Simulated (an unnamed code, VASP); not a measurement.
## One calculation of TiAl, two programs

```xyz
2
Lattice="2.8229 0.0000 0.0000 0.0000 2.8229 0.0000 0.0000 0.0000 3.9413" Properties=species:S:1:pos:R:3 pbc="T T T"
Ti    0.0000    0.0000    0.0000
Al    1.4114    1.4114    1.9706
```

Alike in both runs: task single point; functional LDA; k mesh 16 × 16 × 16; occupations gaussian, width 0.15 eV; no spin polarisation.

```csv
,VASP,unnamed code
version,VASP 6.6.1,unnamed code
potentials or method,"VASP PAW LDA potentials, release 64 (Ti_sv, Al)","scalar-relativistic, plane waves, PAW"
plane-wave cutoff (eV),520,520
valence electrons in the cell,15,15
```

```tsv
	VASP	unnamed code	unnamed code less VASP
gap on the k mesh at the Fermi level (eV)	none	none	-
pressure (GPa)	-3.0	-3.2	-0.17
traceless stress, the component that is largest in VASP (GPa)	1.68	1.68	0.000
```

The unnamed code warns that its potentials were made for another functional, while VASP's fit it. LDA's correlation is that of Perdew and Zunger in VASP and of Perdew and Wang (1992) in the unnamed code. A gap of «none» marks a metal or a gap that the smearing closes.

Time and hardware:

|  | VASP | unnamed code |
| --- | --- | --- |
| wall time | not given | 3.3 s |
| run on | 1 core | 1 thread |
| processor | Intel Xeon 8259CL | AMD EPYC 9R45 (Zen 5) |
| launch command | `mpirun -np 1 vasp_std > vasp.out` | `dft run input.yaml --threads 1 --pin off --max-ram 2048MiB --backend cpu --events-out ev --progress --plain --runs-dir out` |

Each run was timed once on a host shared with other jobs, which can slow it. A run may also have computed things that aren't shown. The unnamed code was a development build. These times show the scale of the cost.
